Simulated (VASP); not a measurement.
# ZrNbCN (R3m) in VASP: a series of runs

ZrNbCN is run at these levels: LDA; tasks: single point.

All numbers are computed with VASP 6.6.1; they aren't measurements. Logs are shortened: lines on timing, memory, paths and dates and some standing lists are left out, and cuts for length are marked.

**1. The cell of the first run**

It takes space group R3m (No. 160, trigonal). Conventional cell: a = 3.228 Å, b = 3.228 Å, c = 15.907 Å, α = 90.00°, β = 90.00°, γ = 120.00°. Within 3.0 Å of Zr (site symmetry 3m) lie 3 C at 2.30 Å and 3 N at 2.33 Å. Nb (site symmetry 3m) has 3 C at 2.23 Å and 3 N at 2.29 Å within 2.9 Å. C (site symmetry 3m) has 3 Nb at 2.23 Å and 3 Zr at 2.30 Å within 2.9 Å. N (site symmetry 3m) has 3 Nb at 2.29 Å and 3 Zr at 2.33 Å within 3.0 Å.

**2. Single point, LDA**

File INCAR:

```
SYSTEM = ZrNbCN
  PREC = Accurate
  ENCUT = 600
  EDIFF = 1E-6
  ISMEAR = 1
  SIGMA = 0.1
  LREAL = .False.
  LASPH = .True.
  NELM = 120
  ALGO = Normal
  ISIF = 2
  LWAVE = .False.
  LCHARG = .False.
  GGA = CA
  NBANDS = 25
  GGA_COMPAT = .False.
```

File KPOINTS:

```
Automatic mesh
0
Gamma
  8 8 8
  0 0 0
```

File POSCAR:

```
ZrNbCN
1.0
    1.6140110000      0.9318500000      5.3024090000
   -1.6140110000      0.9318500000      5.3024090000
    0.0000000000     -1.8636990000      5.3024090000
Zr Nb C N
1 1 1 1
Direct
    0.2523510000      0.2523510000      0.2523510000
    0.7467780000      0.7467780000      0.7467780000
    0.0032760000      0.0032760000      0.0032760000
    0.4975950000      0.4975950000      0.4975950000
```

Potentials or basis: VASP PAW LDA potentials, release 64 (Zr_sv, Nb_sv, C, N).

The run is started by

```console
> cat potpaw_LDA.64/Zr_sv/POTCAR potpaw_LDA.64/Nb_sv/POTCAR potpaw_LDA.64/C/POTCAR potpaw_LDA.64/N/POTCAR > POTCAR
> mpirun -np 1 vasp_std > vasp.out
```

OUTCAR:

```text
SYSTEM = ZrNbCN
   PREC = Accurate
   ENCUT = 600
   EDIFF = 1E-6
   ISMEAR = 1
   LREAL = .False.
   LASPH = .True.
   NELM = 120
   ISIF = 2
   GGA = CA

 ion  position               nearest neighbor table
   1  0.252  0.252  0.252-   3 2.30   3 2.30   3 2.30   4 2.33   4 2.33   4 2.33   2 3.17   2 3.17
                             2 3.17   2 3.31   2 3.31   2 3.31
   2  0.747  0.747  0.747-   3 2.23   3 2.23   3 2.23   4 2.29   4 2.29   4 2.29   1 3.17   1 3.17
                             1 3.17   1 3.31   1 3.31   1 3.31
   3  0.003  0.003  0.003-   2 2.23   2 2.23   2 2.23   1 2.30   1 2.30   1 2.30
   4  0.498  0.498  0.498-   2 2.29   2 2.29   2 2.29   1 2.33   1 2.33   1 2.33

  LATTYP: Found a trigonal (rhomboedric) cell.
 ALAT       =     5.6204018659
 COS(alpha) =     0.8350667419

  Lattice vectors:

 A1 = (   1.6140110000,   0.9318500000,   5.3024090000)
 A2 = (  -1.6140110000,   0.9318500000,   5.3024090000)
 A3 = (   0.0000000000,  -1.8636990000,   5.3024090000)

Analysis of symmetry for initial positions (statically):
=====================================================================
 Subroutine PRICEL returns:
 Original cell was already a primitive cell.

 Routine SETGRP: Setting up the symmetry group for a
 trigonal (rhombohedral) supercell.

 Subroutine GETGRP returns: Found  6 space group operations
 (whereof  6 operations were pure point group operations)
 out of a pool of 12 trial point group operations.

The static configuration has the point symmetry C_3v.

Analysis of symmetry for dynamics (positions and initial velocities):
=====================================================================
 Subroutine PRICEL returns:
 Original cell was already a primitive cell.

 Routine SETGRP: Setting up the symmetry group for a
 trigonal (rhombohedral) supercell.

 Subroutine GETGRP returns: Found  6 space group operations
 (whereof  6 operations were pure point group operations)
 out of a pool of 12 trial point group operations.

The dynamic configuration has the point symmetry C_3v.

 Subroutine INISYM returns: Found  6 space group operations
 (whereof  6 operations are pure point group operations),
 and found     1 'primitive' translations

----------------------------------------------------------------------------------------

                                     Primitive cell

  volume of cell :      47.8494

  direct lattice vectors                    reciprocal lattice vectors
     1.614011000  0.931850000  5.302409000     0.309787232  0.178855745  0.062864497
    -1.614011000  0.931850000  5.302409000    -0.309787232  0.178855745  0.062864497
     0.000000000 -1.863699000  5.302409000     0.000000000 -0.357711491  0.062864531

  length of vectors
     5.620401866  5.620401866  5.620401691     0.363193408  0.363193408  0.363193419

  position of ions in fractional coordinates (direct lattice)
     0.252351000  0.252351000  0.252351000
     0.746778000  0.746778000  0.746778000
     0.003276000  0.003276000  0.003276000
     0.497595000  0.497595000  0.497595000

  ion indices of the primitive-cell ions
   primitive index   ion index
                 1           1
                 2           2
                 3           3
                 4           4

----------------------------------------------------------------------------------------

 KPOINTS: Automatic mesh

Automatic generation of k-mesh.
 Grid dimensions read from file:
 generate k-points for:    8    8    8

 Generating k-lattice:

  Cartesian coordinates                     Fractional coordinates (reciprocal lattice)
     0.038723404  0.022356968  0.007858062     0.125000000 -0.000000000  0.000000000
    -0.038723404  0.022356968  0.007858062    -0.000000000  0.125000000  0.000000000
     0.000000000 -0.044713936  0.007858066    -0.000000000 -0.000000000  0.125000000

  Length of vectors
     0.045399176  0.045399176  0.045399177

  Shift w.r.t. Gamma in fractional coordinates (k-lattice)
     0.000000000  0.000000000  0.000000000

 Subroutine IBZKPT returns following result:
 ===========================================

 Found     65 irreducible k-points:

 Following reciprocal coordinates:
            Coordinates               Weight
  0.000000  0.000000  0.000000      1.000000
  0.125000 -0.000000  0.000000      6.000000
  0.250000 -0.000000  0.000000      6.000000
  0.375000 -0.000000 -0.000000      6.000000
  0.500000 -0.000000  0.000000      3.000000
  0.125000  0.125000  0.000000      6.000000
[... 16 lines left out ...]
  0.250000  0.125000  0.125000      6.000000
  0.375000  0.125000  0.125000      6.000000
 [... further k-points ...]
   k-points           NKPTS =     65   k-points in BZ     NKDIM =     65   number of bands    NBANDS=     25
   number of dos      NEDOS =    301   number of ions     NIONS =      4
   total plane-waves  NPLWV = 110592
   dimension x,y,z NGX =    48 NGY =   48 NGZ =   48
   dimension x,y,z NGXF=    96 NGYF=   96 NGZF=   96
   ions per type =               1   1   1   1
   NGX,Y,Z   is equivalent  to a cutoff of  14.20, 14.20, 14.20 a.u.
   NGXF,Y,Z  is equivalent  to a cutoff of  28.40, 28.40, 28.40 a.u.
 SYSTEM =  ZrNbCN
   PREC   = accura    normal or accurate (medium, high low for compatibility)
   ISTART =      0    job   : 0-new  1-cont  2-samecut
   ICHARG =      2    charge: 1-file 2-atom 10-const
   ISPIN  =      1    spin polarized calculation?
   LNONCOLLINEAR =      F non collinear calculations
   LSORBIT =      F    spin-orbit coupling
   LASPH  =      T    aspherical Exc in radial PAW
   ENCUT  =  600.0 eV  44.10 Ry    6.64 a.u.  11.23 11.23 11.23*2*pi/ulx,y,z
   NELM   =    120;   NELMIN=  2; NELMDL= -5     # of ELM steps
   EDIFF  = 0.1E-05   stopping-criterion for ELM
   LREAL  =      F    real-space projection
   EDIFFG = 0.1E-04   stopping-criterion for IOM
   NSW    =      0    number of steps for IOM
   IBRION =     -1    ionic relax: 0-MD 1-quasi-New 2-CG
   NFREE  =      0    steps in history (QN), initial steepest desc. (CG)
   ISIF   =      2    stress and relaxation
   ISYM   =      2    0-nonsym 1-usesym 2-fastsym
   POTIM  = 0.5000    time-step for ionic-motion
   TEBEG  =    0.0;   TEEND  =   0.0 temperature during run
   PSTRESS=    0.0 pullay stress
   NELECT =      34.0000    total number of electrons
   NUPDOWN=      -1.0000    fix difference up-down
   EMIN   =  10.00;   EMAX   =-10.00  energy-range for DOS
   EFERMI =   0.00;   METHOD = LEGACY
   ISMEAR =     1;   SIGMA  =   0.10  broadening in eV -4-tet -1-fermi 0-gaus
   EFERMI_NEDOS =   21; number of points for ismear=-14 and -15
   IALGO  =     38    algorithm
   IMIX   =      4    mixing-type and parameters
     AMIX     =   0.40;   BMIX     =  1.00
     AMIX_MAG =   1.60;   BMIX_MAG =  1.00
  volume/ion in A,a.u.               =      11.96        80.73
  Fermi-wavevector in a.u.,A,eV,Ry     =   1.460861  2.760627 29.036391  2.134115
  Thomas-Fermi vector in A             =   2.577261
   LORBIT       =      0    0 simple, 1 ext, 2 COOP (PROOUT), +10 PAW based schemes
   GGA     = CA    functional components
   LHFCALC =     F    Hartree Fock is set to
   AEXX    =    0.0000 exact exchange contribution
   IVDW    =     0    specifies the selected vdW correction
   LEPSILON=     F    determine dielectric tensor
   LRPA    =     F    only Hartree local field effects (RPA)
 non-spin polarized calculation
 Methfessel and Paxton  Order N= 1 SIGMA  =   0.10
  energy-cutoff  :      600.00
  volume of cell :       47.85
 maximum number of plane-waves:      1617
 NGX is ok and might be reduce to    48
   NGX = 23   NGY = 23   NGZ = 23

 number of electron      34.0000000 magnetization

 Free energy of the ion-electron system (eV)
  ---------------------------------------------------
  ext. energy  EPLUGINS =         0.00000000
  ---------------------------------------------------
  free energy    TOTEN  =       -44.62604459 eV

  energy without entropy =      -44.62544588  energy(sigma->0) =      -44.62584502

 E-fermi :  11.4439     XC(G=0): -12.8659

 val. band max:       11.4233423713   @ k =   0.1250   0.1250   0.0000
 cond. band min:      11.4447986972   @ k =  -0.3750   0.3750   0.1250
 fundamental gap:      0.0214563259
 Fermi energy:        11.4439019595

 k-point     1 :       0.0000    0.0000    0.0000
  band No.  band energies     occupation
      1     -44.0737      2.00000
      2     -37.3575      2.00000
      3     -20.3943      2.00000
      4     -20.0883      2.00000
      5     -20.0883      2.00000
      6     -15.7426      2.00000
[... 17 lines left out ...]
     24      14.9919      0.00000
     25      15.8094      0.00000

 k-point     2 :       0.1250   -0.0000    0.0000
  band No.  band energies     occupation
      1     -44.0655      2.00000
      2     -37.3432      2.00000
      3     -20.3745      2.00000
      4     -20.1686      2.00000
      5     -20.1059      2.00000
      6     -15.7232      2.00000
[... 17 lines left out ...]
     24      14.9706      0.00000
     25      16.9284      0.00000

 k-point     3 :       0.2500   -0.0000    0.0000
  band No.  band energies     occupation
      1     -44.0458      2.00000
      2     -37.3085      2.00000
      3     -20.3596      2.00000
      4     -20.3250      2.00000
      5     -20.1483      2.00000
      6     -15.6858      2.00000
[... 552 lines left out ...]
 k-point    23 :       0.2500    0.1250    0.1250
  band No.  band energies     occupation
      1     -44.0655      2.00000
      2     -37.3434      2.00000
      3     -20.3686      2.00000
      4     -20.1688      2.00000
      5     -20.1058      2.00000
      6     -15.7362      2.00000
[... 17 lines left out ...]
     24      14.8439      0.00000
     25      17.5180      0.00000

 k-point    24 :       0.3750    0.1250    0.1250
  band No.  band energies     occupation
      1     -44.0457      2.00000
      2     -37.3086      2.00000
      3     -20.3615      2.00000
      4     -20.3193      2.00000
      5     -20.1482      2.00000
      6     -15.6886      2.00000
[... 17 lines left out ...]
     24      15.3369      0.00000
     25      17.0744      0.00000

 [... further k-points ...]

------------------------ aborting loop because EDIFF is reached ----------------------------------------

  FORCE on cell =-STRESS in cart. coord.  units (eV):
  Direction    XX          YY          ZZ          XY          YZ          ZX
  --------------------------------------------------------------------------------------
  -------------------------------------------------------------------------------------
  Total       -4.5325151     -4.5325149     -4.4750959      0.0000000     -0.0000003      0.0000000
  in kB     -151.7654885   -151.7654825   -149.8428809      0.0000000     -0.0000094      0.0000000
  external PRESSURE =    -151.1246173 kB  Pullay stress =       0.0000000 kB

 VOLUME and BASIS-vectors are now :
 -----------------------------------------------------------------------------
  energy-cutoff  :      600.00
  volume of cell :       47.85
      direct lattice vectors                 reciprocal lattice vectors
     1.614011000  0.931850000  5.302409000     0.309787232  0.178855745  0.062864497
    -1.614011000  0.931850000  5.302409000    -0.309787232  0.178855745  0.062864497
     0.000000000 -1.863699000  5.302409000     0.000000000 -0.357711491  0.062864531

 POSITION                                       TOTAL-FORCE (eV/Angst)
 -----------------------------------------------------------------------------------
      0.00000      0.00000      4.01420         0.000000     -0.000000     -0.042934
      0.00000      0.00000     11.87917         0.000000      0.000000      0.072467
      0.00000      0.00000      0.05211         0.000000      0.000000      0.023574
      0.00000      0.00000      7.91536         0.000000     -0.000000     -0.053107
 -----------------------------------------------------------------------------------
    total drift:                                0.000000      0.000000     -0.000138

  FREE ENERGIE OF THE ION-ELECTRON SYSTEM (eV)
  ---------------------------------------------------
  free  energy   TOTEN  =       -44.6260445878 eV

  energy  without entropy=      -44.6254458757  energy(sigma->0) =      -44.62584502
```

Run time: 8.1 min. Hardware: 1 thread of Intel Xeon 8259CL, shared host; peak memory 0.33 GiB.

What came out:

| Item | Value |
| --- | --- |
| Free energy | -44.6260 eV |
| Pressure | -15.1 GPa |
| Largest force | 0.072 eV/Å |
| Band gap on the k mesh | zero (band 17 reaches 12.29 eV, above the bottom of band 18 at 10.71 eV) |

Forces in eV/Å, atoms in the order of the input:
```
Zr   0.000  0.000 -0.043
Nb   0.000  0.000  0.072
C    0.000  0.000  0.024
N    0.000  0.000 -0.053
```

(Continued in part 2 of 2.)
